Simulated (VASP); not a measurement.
Set up this calculation in VASP 6.6.1, as the native input.

- Task: relaxation of cell and atoms
- Functional: PBE
- Potentials or basis: VASP PAW PBE potentials, release 64 (Si, C)
- Cutoff: 600 eV
- k mesh: 16 × 16 × 16
- Occupations: gaussian, width 0.02 eV
- Spin: no spin polarisation
- Dipole correction: no
- Further INCAR settings: ALGO = Normal; EDIFF = 1e-07; IBRION = 2; EDIFFG = -0.002; NSW = 100; ISIF = 3

The structure of SiC lies in POSCAR:

```
SiC
1.0
    0.0000000000      2.1790000000      2.1790000000
    2.1790000000      0.0000000000      2.1790000000
    2.1790000000      2.1790000000      0.0000000000
Si C
1 1
Direct
    0.0000000000      0.0000000000      0.0000000000
    0.2500000000      0.2500000000      0.2500000000
```

These files were run (other wordings do the same):

INCAR

```
PREC = Accurate
ENCUT = 600
EDIFF = 1E-7
ISMEAR = 0
SIGMA = 0.02
LREAL = False
LASPH = True
NELM = 120
ALGO = Normal
ISIF = 3
LWAVE = False
LCHARG = False
GGA = PE
IBRION = 2
NSW = 100
EDIFFG = -0.002
GGA_COMPAT = False
NELMIN = 4
```

KPOINTS

```
Automatic mesh
0
Gamma
  16 16 16
```

Potentials or basis: VASP PAW PBE potentials, release 64 (Si, C).

Launch:

```bash
$ cat potpaw_PBE.64/Si/POTCAR potpaw_PBE.64/C/POTCAR > POTCAR
$ mpirun -np 1 vasp_std > vasp.out
```

It gave:

```json
{
  "Relaxed volume": "10.49 Å³/atom",
  "Relaxed cell": "a = 3.096 Å, b = 3.096 Å, c = 3.096 Å, α = 60.00°, β = 60.00°, γ = 60.00°",
  "Space group after relaxing (to 0.1 Å)": "F-43m (No. 216)",
  "Energy gained by relaxing": "1.4 meV/atom",
  "Ionic steps": "3",
  "Pressure after relaxing": "0.0 GPa",
  "Band gap on the k mesh": "1.37 eV (least direct gap 4.53 eV)"
}
```

Run time: 70 s on 1 thread of Intel Xeon 8481C (shared host), peak memory 0.18 GiB.
